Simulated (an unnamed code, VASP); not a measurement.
**Mg in VASP and in the unnamed code**

INCAR

```
  PREC = Accurate
  ENCUT = 600
  EDIFF = 1E-7
  ISMEAR = 0
  SIGMA = 0.1
  LREAL = False
  LASPH = True
  NELM = 120
  ALGO = Normal
  ISIF = 3
  LWAVE = False
  LCHARG = False
  GGA = PE
  IBRION = 2
  NSW = 90
  EDIFFG = -0.025
  GGA_COMPAT = False
  NELMIN = 4
```

File KPOINTS:

```
Automatic mesh
0
Gamma
  12 12 12
```

POSCAR

```
Mg
1.0
    3.0762440042      0.0000000000      0.0000000000
   -1.5381220021      2.6641054559      0.0000000000
    0.0000000000      0.0000000000      3.0965426941
Mg
1
Direct
    0.0000000000      0.0000000000      0.5000000000
```

Input for the unnamed code:

```yaml
crystal:
  lattice:
    - [3.0762440042, 0.0, 0.0]
    - [-1.5381220021, 2.6641054559, 0.0]
    - [0.0, 0.0, 3.0965426941]
  atoms:
    - { symbol: Mg, position: [0.0, 0.0, 0.5] }
basis:
  ecutwfc: 420
kpoints:
  mp_grid: { grid: [12, 12, 12] }
hamiltonian:
  xc: pbe
scf:
  occupations: { method: gaussian, width: 0.1 }
output:
  forces: true
  stress: true
  eigenvalues: true
  write_density: true
  write_potential: true
  elf: true
  volumetric_format: npy
relax:
  adjacent_minimum: "off"
  f_tol: 0.025
  max_steps: 70
  cell: { stress_tol: 0.12 }
```

Alike in both runs: task relaxation of cell and atoms; functional PBE; k mesh 12 × 12 × 12; occupations gaussian, width 0.1 eV; no spin polarisation.

```csv
,VASP,unnamed code
version,VASP 6.6.1,unnamed code
potentials or method,"VASP PAW PBE potentials, release 64 (Mg)","scalar-relativistic, plane waves, PAW"
plane-wave cutoff (eV),600,420
valence electrons in the cell,2,10
```

The unnamed code gave:

```
gap on the k mesh at the Fermi level, each at its own relaxed structure (eV)  : none
relaxed volume (Å³/atom)                                                      : 25.64
relaxed length of the cell vector where the two differ most in proportion (Å) : 3.094
```

Problem. Which values does VASP return?

Solution. gap on the k mesh at the Fermi level, each at its own relaxed structure (eV): none; relaxed volume (Å³/atom): 25.54; relaxed length of the cell vector where the two differ most in proportion (Å): 3.088.

A gap of «none» marks a metal or a gap that the smearing closes. VASP's potentials hold 2 valence electrons a cell and the unnamed code's 10, so a difference there can come from the potentials and not from the codes.

Run times:

|  | VASP | unnamed code |
| --- | --- | --- |
| wall time | not given | 3 s |
| run on | 1 core | 2 threads |
| processor | Intel Xeon 8259CL | Intel Xeon Platinum 8488C (Sapphire Rapids) |
| launch command | `mpirun -np 1 vasp_std > vasp.out` | `dft run input.yaml --threads 2 --pin off --max-ram 5120MiB --backend cpu --events-out ev --progress --plain --runs-dir out` |

Each run was timed once on a shared host, so it is rough. The unnamed code's time covers its whole relaxation, of 4 steps. The unnamed code was a development build. These times show the scale of the cost.
